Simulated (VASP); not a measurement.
# RbAl2 (P6/mmm) in VASP: notebook

RbAl2 is run at these levels: PBE; tasks: single point.

Everything below comes from runs of VASP 6.6.1. Logs are shortened: lines on timing, memory, paths and dates and some standing lists are left out, and cuts for length are marked.

## (1) The cell of the first run

The structure is hexagonal, space group P6/mmm (No. 191). The conventional cell has a = 4.903 Å, b = 4.903 Å, c = 3.448 Å, α = 90.00°, β = 90.00°, γ = 120.00°. Within 4.4 Å of Rb (site symmetry 6/mmm) lie 12 Al at 3.31 Å and 2 Rb at 3.45 Å. Within 3.7 Å of Al (site symmetry -6m2) lie 5 Al at 2.83 to 3.45 Å and 6 Rb at 3.31 Å.

The cell was generated, and may not be a known phase.

## (2) Single point, PBE

Input file INCAR:

```
SYSTEM = RbAl2
ALGO = Normal ; EDIFF = 1E-6
ENCUT = 500 ; GGA = PE
GGA_COMPAT = .FALSE. ; ISIF = 2
ISMEAR = 0 ; LASPH = .TRUE.
LCHARG = .FALSE. ; LREAL = .FALSE.
LWAVE = .FALSE. ; NBANDS = 14
NELM = 120 ; PREC = Accurate
SIGMA = 0.1
```

Input file KPOINTS:

```
k-points
0
G
  6 6 6
  0 0 0
```

Input file POSCAR:

```
RbAl2
1.0
    4.9026654000      0.0000000000      0.0000000000
   -2.4513327000      4.2458327800      0.0000000000
    0.0000000000      0.0000000000      3.4483594800
Rb Al
1 2
Direct
    0.0000000000      0.0000000000      0.0000000000
    0.3333333300      0.6666666700      0.5000000000
    0.6666666700      0.3333333300      0.5000000000
```

Potentials or basis: VASP PAW PBE potentials, release 64 (Rb_sv, Al).

The run is started by

```bash
$ cat potpaw_PBE.64/Rb_sv/POTCAR potpaw_PBE.64/Al/POTCAR > POTCAR
$ mpirun -np 1 vasp_std > vasp.out
```

OUTCAR:

```text
SYSTEM = RbAl2
   EDIFF = 1E-6
   ENCUT = 500
   GGA = PE
   ISIF = 2
   ISMEAR = 0
   LASPH = .TRUE.
   LREAL = .FALSE.
   NELM = 120
   PREC = Accurate

 ion  position               nearest neighbor table
   1  0.000  0.000  0.000-   2 3.31   3 3.31   2 3.31   3 3.31   2 3.31   2 3.31   3 3.31   3 3.31
                             3 3.31   3 3.31   2 3.31   2 3.31
   2  0.333  0.667  0.500-   3 2.83   3 2.83   3 2.83   1 3.31   1 3.31   1 3.31   1 3.31   1 3.31
                             1 3.31
   3  0.667  0.333  0.500-   2 2.83   2 2.83   2 2.83   1 3.31   1 3.31   1 3.31   1 3.31   1 3.31
                             1 3.31

  LATTYP: Found a hexagonal cell.
 ALAT       =     4.9026654000
 C/A-ratio  =     0.7033642312

  Lattice vectors:

 A1 = (   4.9026654000,   0.0000000000,   0.0000000000)
 A2 = (  -2.4513327000,   4.2458327800,   0.0000000000)
 A3 = (   0.0000000000,   0.0000000000,   3.4483594800)

Analysis of symmetry for initial positions (statically):
=====================================================================
 Subroutine PRICEL returns:
 Original cell was already a primitive cell.

 Routine SETGRP: Setting up the symmetry group for a
 hexagonal supercell.

 Subroutine GETGRP returns: Found 24 space group operations
 (whereof 24 operations were pure point group operations)
 out of a pool of 24 trial point group operations.

The static configuration has the point symmetry D_6h.

Analysis of symmetry for dynamics (positions and initial velocities):
=====================================================================
 Subroutine PRICEL returns:
 Original cell was already a primitive cell.

 Routine SETGRP: Setting up the symmetry group for a
 hexagonal supercell.

 Subroutine GETGRP returns: Found 24 space group operations
 (whereof 24 operations were pure point group operations)
 out of a pool of 24 trial point group operations.

The dynamic configuration has the point symmetry D_6h.

 Subroutine INISYM returns: Found 24 space group operations
 (whereof 24 operations are pure point group operations),
 and found     1 'primitive' translations

----------------------------------------------------------------------------------------

                                     Primitive cell

  volume of cell :      71.7807

  direct lattice vectors                    reciprocal lattice vectors
     4.902665400  0.000000000  0.000000000     0.203970681  0.117762528  0.000000000
    -2.451332700  4.245832780  0.000000000     0.000000000  0.235525055  0.000000000
     0.000000000  0.000000000  3.448359480     0.000000000  0.000000000  0.289992968

  length of vectors
     4.902665400  4.902665398  3.448359480     0.235525055  0.235525055  0.289992968

  position of ions in fractional coordinates (direct lattice)
     0.000000000  0.000000000  0.000000000
     0.333333330  0.666666670  0.500000000
     0.666666670  0.333333330  0.500000000

  ion indices of the primitive-cell ions
   primitive index   ion index
                 1           1
                 2           2
                 3           3

----------------------------------------------------------------------------------------

 KPOINTS: k-points

Automatic generation of k-mesh.
 Grid dimensions read from file:
 generate k-points for:    6    6    6

 Generating k-lattice:

  Cartesian coordinates                     Fractional coordinates (reciprocal lattice)
     0.033995113  0.019627088  0.000000000     0.166666667  0.000000000  0.000000000
     0.000000000  0.039254176  0.000000000     0.000000000  0.166666667  0.000000000
     0.000000000  0.000000000  0.048332161     0.000000000  0.000000000  0.166666667

  Length of vectors
     0.039254176  0.039254176  0.048332161

  Shift w.r.t. Gamma in fractional coordinates (k-lattice)
     0.000000000  0.000000000  0.000000000

 Subroutine IBZKPT returns following result:
 ===========================================

 Found     28 irreducible k-points:

 Following reciprocal coordinates:
            Coordinates               Weight
  0.000000  0.000000  0.000000      1.000000
  0.166667  0.000000  0.000000      6.000000
  0.333333  0.000000  0.000000      6.000000
  0.500000  0.000000  0.000000      3.000000
  0.166667  0.166667  0.000000      6.000000
  0.333333  0.166667  0.000000     12.000000
[... 16 lines left out ...]
  0.166667  0.000000  0.500000      6.000000
  0.333333  0.000000  0.500000      6.000000
 [... further k-points ...]
   k-points           NKPTS =     28   k-points in BZ     NKDIM =     28   number of bands    NBANDS=     14
   number of dos      NEDOS =    301   number of ions     NIONS =      3
   total plane-waves  NPLWV =  36288
   dimension x,y,z NGX =    36 NGY =   36 NGZ =   28
   dimension x,y,z NGXF=    72 NGYF=   72 NGZF=   56
   ions per type =               1   2
   NGX,Y,Z   is equivalent  to a cutoff of  12.21, 12.21, 13.50 a.u.
   NGXF,Y,Z  is equivalent  to a cutoff of  24.41, 24.41, 27.00 a.u.
 SYSTEM =  RbAl2
   PREC   = accura    normal or accurate (medium, high low for compatibility)
   ISTART =      0    job   : 0-new  1-cont  2-samecut
   ICHARG =      2    charge: 1-file 2-atom 10-const
   ISPIN  =      1    spin polarized calculation?
   LNONCOLLINEAR =      F non collinear calculations
   LSORBIT =      F    spin-orbit coupling
   LASPH  =      T    aspherical Exc in radial PAW
   ENCUT  =  500.0 eV  36.75 Ry    6.06 a.u.   8.94  8.94  6.29*2*pi/ulx,y,z
   NELM   =    120;   NELMIN=  2; NELMDL= -5     # of ELM steps
   EDIFF  = 0.1E-05   stopping-criterion for ELM
   LREAL  =      F    real-space projection
   EDIFFG = 0.1E-04   stopping-criterion for IOM
   NSW    =      0    number of steps for IOM
   IBRION =     -1    ionic relax: 0-MD 1-quasi-New 2-CG
   NFREE  =      0    steps in history (QN), initial steepest desc. (CG)
   ISIF   =      2    stress and relaxation
   ISYM   =      2    0-nonsym 1-usesym 2-fastsym
   POTIM  = 0.5000    time-step for ionic-motion
   TEBEG  =    0.0;   TEEND  =   0.0 temperature during run
   PSTRESS=    0.0 pullay stress
   NELECT =      15.0000    total number of electrons
   NUPDOWN=      -1.0000    fix difference up-down
   EMIN   =  10.00;   EMAX   =-10.00  energy-range for DOS
   EFERMI =   0.00;   METHOD = LEGACY
   ISMEAR =     0;   SIGMA  =   0.10  broadening in eV -4-tet -1-fermi 0-gaus
   EFERMI_NEDOS =   21; number of points for ismear=-14 and -15
   IALGO  =     38    algorithm
   IMIX   =      4    mixing-type and parameters
     AMIX     =   0.40;   BMIX     =  1.00
     AMIX_MAG =   1.60;   BMIX_MAG =  1.00
  volume/ion in A,a.u.               =      23.93       161.47
  Fermi-wavevector in a.u.,A,eV,Ry     =   0.971485  1.835840 12.840944  0.943783
  Thomas-Fermi vector in A             =   2.101706
   LORBIT       =      0    0 simple, 1 ext, 2 COOP (PROOUT), +10 PAW based schemes
   GGA     = PE    functional components
   LHFCALC =     F    Hartree Fock is set to
   AEXX    =    0.0000 exact exchange contribution
   IVDW    =     0    specifies the selected vdW correction
   LEPSILON=     F    determine dielectric tensor
   LRPA    =     F    only Hartree local field effects (RPA)
 non-spin polarized calculation
 Gauss-broadening in eV      SIGMA  =   0.10
  energy-cutoff  :      500.00
  volume of cell :       71.78
 maximum number of plane-waves:      1842
 NGX is ok and might be reduce to    36

 number of electron      15.0000000 magnetization

 Free energy of the ion-electron system (eV)
  ---------------------------------------------------
  ext. energy  EPLUGINS =         0.00000000
  ---------------------------------------------------
  free energy    TOTEN  =        -6.90228990 eV

  energy without entropy =       -6.89092792  energy(sigma->0) =       -6.89660891

 E-fermi :   4.1338     XC(G=0):  -9.2086

 val. band max:        4.1315973297   @ k =   0.5000   0.0000   0.3333
 cond. band min:       4.1992960664   @ k =   0.3333   0.0000   0.5000
 fundamental gap:      0.0676987367
 Fermi energy:         4.1337972755

 k-point     1 :       0.0000    0.0000    0.0000
  band No.  band energies     occupation
      1     -22.9174      2.00000
      2      -7.1999      2.00000
      3      -7.1999      2.00000
      4      -6.5671      2.00000
      5      -3.1901      2.00000
      6       2.9691      2.00000
      7       2.9691      2.00000
      8       3.4398      2.00000
      9       6.6611      0.00000
     10       7.5428      0.00000
     11       7.5428      0.00000
     12       8.3462      0.00000
     13      12.2114      0.00000
     14      12.2900      0.00000

 k-point     2 :       0.1667    0.0000    0.0000
  band No.  band energies     occupation
      1     -22.9153      2.00000
      2      -7.3126      2.00000
      3      -7.2178      2.00000
      4      -6.5631      2.00000
      5      -2.8305      2.00000
      6       1.5179      2.00000
      7       3.0957      2.00000
      8       5.0820      0.00000
      9       6.2360      0.00000
     10       7.6528      0.00000
     11       7.8868      0.00000
     12       8.2793      0.00000
     13      11.7829      0.00000
     14      11.9690      0.00000

 k-point     3 :       0.3333    0.0000    0.0000
  band No.  band energies     occupation
      1     -22.9110      2.00000
      2      -7.5082      2.00000
      3      -7.2531      2.00000
      4      -6.5550      2.00000
      5      -1.9487      2.00000
      6       0.2230      2.00000
      7       3.3524      2.00000
      8       4.7764      0.00000
      9       7.5919      0.00000
     10       7.9950      0.00000
     11       8.1912      0.00000
     12       9.0730      0.00000
     13      10.7616      0.00000
     14      11.2357      0.00000

 k-point     4 :       0.5000    0.0000    0.0000
  band No.  band energies     occupation
      1     -22.9088      2.00000
      2      -7.5947      2.00000
      3      -7.2705      2.00000
      4      -6.5509      2.00000
      5      -0.8868      2.00000
      6      -0.8752      2.00000
      7       3.4818      2.00000
      8       4.3154      0.01021
      9       8.1694      0.00000
     10       8.2851      0.00000
     11       8.9110      0.00000
     12       9.5866      0.00000
     13      10.3650      0.00000
     14      11.4088      0.00000

 k-point     5 :       0.1667    0.1667    0.0000
  band No.  band energies     occupation
      1     -22.9120      2.00000
      2      -7.4431      2.00000
      3      -7.2658      2.00000
      4      -6.5570      2.00000
      5      -2.2106      2.00000
      6       0.6100      2.00000
      7       2.9737      2.00000
      8       5.8184      0.00000
      9       6.2181      0.00000
     10       8.2337      0.00000
     11       8.4187      0.00000
[... 276 lines left out ...]
 k-point    22 :       0.0000    0.0000    0.5000
  band No.  band energies     occupation
      1     -22.7673      2.00000
      2      -8.1141      2.00000
      3      -6.9409      2.00000
      4      -6.9409      2.00000
      5      -0.6151      2.00000
      6       1.2994      2.00000
      7       4.8925      0.00000
      8       4.8925      0.00000
      9       5.4598      0.00000
     10       5.4598      0.00000
     11       6.3012      0.00000
     12       6.5400      0.00000
     13       7.2378      0.00000
     14       7.2378      0.00000

 k-point    23 :       0.1667    0.0000    0.5000
  band No.  band energies     occupation
      1     -22.7657      2.00000
      2      -8.0855      2.00000
      3      -6.9923      2.00000
      4      -6.9514      2.00000
      5      -0.6156      2.00000
      6       1.6170      2.00000
      7       3.3926      2.00000
      8       4.0815      1.54077
      9       5.2817      0.00000
     10       6.0558      0.00000
     11       6.6893      0.00000
     12       7.5377      0.00000
     13       7.9914      0.00000
     14       8.9917      0.00000

 k-point    24 :       0.3333    0.0000    0.5000
  band No.  band energies     occupation
      1     -22.7627      2.00000
      2      -8.0271      2.00000
      3      -7.0907      2.00000
      4      -6.9722      2.00000
      5      -0.5707      2.00000
      6       2.0581      2.00000
      7       2.4223      2.00000
      8       3.4568      2.00000
      9       4.1993      0.35429
     10       6.8874      0.00000
     11       8.3632      0.00000
     12       8.5553      0.00000
     13      10.1514      0.00000
     14      10.6098      0.00000

 [... further k-points ...]

------------------------ aborting loop because EDIFF is reached ----------------------------------------

  FORCE on cell =-STRESS in cart. coord.  units (eV):
  Direction    XX          YY          ZZ          XY          YZ          ZX
  --------------------------------------------------------------------------------------
  -------------------------------------------------------------------------------------
  Total        2.9902317      2.9902317      2.3859774      0.0000000     -0.0000000      0.0000000
  in kB       66.7433110     66.7433109     53.2560851      0.0000000     -0.0000000      0.0000000
  external PRESSURE =      62.2475690 kB  Pullay stress =       0.0000000 kB

 VOLUME and BASIS-vectors are now :
 -----------------------------------------------------------------------------
  energy-cutoff  :      500.00
  volume of cell :       71.78
      direct lattice vectors                 reciprocal lattice vectors
     4.902665400  0.000000000  0.000000000     0.203970681  0.117762528  0.000000000
    -2.451332700  4.245832780  0.000000000     0.000000000  0.235525055  0.000000000
     0.000000000  0.000000000  3.448359480     0.000000000  0.000000000  0.289992968

 POSITION                                       TOTAL-FORCE (eV/Angst)
 -----------------------------------------------------------------------------------
      0.00000      0.00000      0.00000         0.000000      0.000000      0.000000
     -0.00000      2.83056      1.72418        -0.000000     -0.000000      0.000000
      2.45133      1.41528      1.72418         0.000000      0.000000     -0.000000
 -----------------------------------------------------------------------------------
    total drift:                               -0.000000      0.000000     -0.000000

  FREE ENERGIE OF THE ION-ELECTRON SYSTEM (eV)
  ---------------------------------------------------
  free  energy   TOTEN  =        -6.9022899019 eV

  energy  without entropy=       -6.8909279161  energy(sigma->0) =       -6.89660891
```

It took 20 s on 1 thread of Intel Xeon (Emerald Rapids), shared host; peak memory 0.19 GiB.

Results:

- Free energy: -6.9023 eV
- Pressure: 6.2 GPa
- Band gap on the k mesh: zero (an odd number of electrons rules out a gap without spin polarisation)

Stress tensor (GPa, compression positive):
```
6.67 0.00 0.00
0.00 6.67 0.00
0.00 0.00 5.33
```

Caveat: the cell stands under pressure.

## (3) Single point, PBE

This run uses another cell than the first one, of 35.25 Å³/atom.

Input file INCAR:

```
SYSTEM = RbAl2
  ALGO = Normal
  EDIFF = 1E-6
  ENCUT = 500
  GGA = PE
  GGA_COMPAT = .False.
  ISIF = 2
  ISMEAR = 0
  LASPH = .True.
  LCHARG = .True.
  LELF = .True.
  LREAL = .False.
  LVHAR = .True.
  LWAVE = .False.
  NBANDS = 14
  NELM = 120
  PREC = Accurate
  SIGMA = 0.1
```

Input file KPOINTS:

```
k-points
0
Gamma
  6 6 6
  0 0 0
```

Input file POSCAR:

```
RbAl2
1.0
    4.5639818906      0.0000000000      0.0000000000
   -2.2819909453      3.9525242597      0.0000000000
    0.0000000000      0.0000000000      5.8616697576
Rb Al
1 2
Direct
    0.0000000000      0.0000000000      0.0000000000
    0.3333333333      0.6666666667      0.5000000000
    0.6666666667      0.3333333333      0.5000000000
```

Potentials or basis: VASP PAW PBE potentials, release 64 (Rb_sv, Al).

The run is started by

```bash
$ cat potpaw_PBE.64/Rb_sv/POTCAR potpaw_PBE.64/Al/POTCAR > POTCAR
$ mpirun -np 1 vasp_std > vasp.out
```

Run time: 79 s. Hardware: 1 thread of Intel Xeon (Emerald Rapids), shared host; peak memory 0.24 GiB.

It converged, with:

```
Free energy            : -7.6601 eV
Pressure               : 0.0 GPa
Band gap on the k mesh : zero (an odd number of electrons rules out a gap without spin polarisation)
```

Stress tensor (GPa, compression positive):
```
0.01 0.00 0.00
0.00 0.01 0.00
0.00 0.00 0.12
```

Levels at points of the mesh, in eV from the Fermi level:
| k point | band 4 | band 5 | band 6 | band 7 | band 8 | band 9 | band 10 | band 11 |
| --- | --- | --- | --- | --- | --- | --- | --- | --- |
| (0.00, 0.00, 0.00) | -11.48 | -6.78 | -0.65 | 0.72 | 0.72 | 0.96 | 2.23 | 3.68 |
| (0.50, 0.00, 0.00) | -11.46 | -4.99 | -3.93 | -0.25 | 0.07 | 1.45 | 2.00 | 3.32 |
| (0.00, 0.00, 0.50) | -11.48 | -6.47 | -2.12 | 0.85 | 0.85 | 2.43 | 3.19 | 3.19 |
| (0.50, 0.00, 0.50) | -11.48 | -5.09 | -3.68 | -0.38 | 0.06 | 0.42 | 2.08 | 4.66 |

The gap in the log of VASP goes by the Fermi energy; the results here count the filled bands.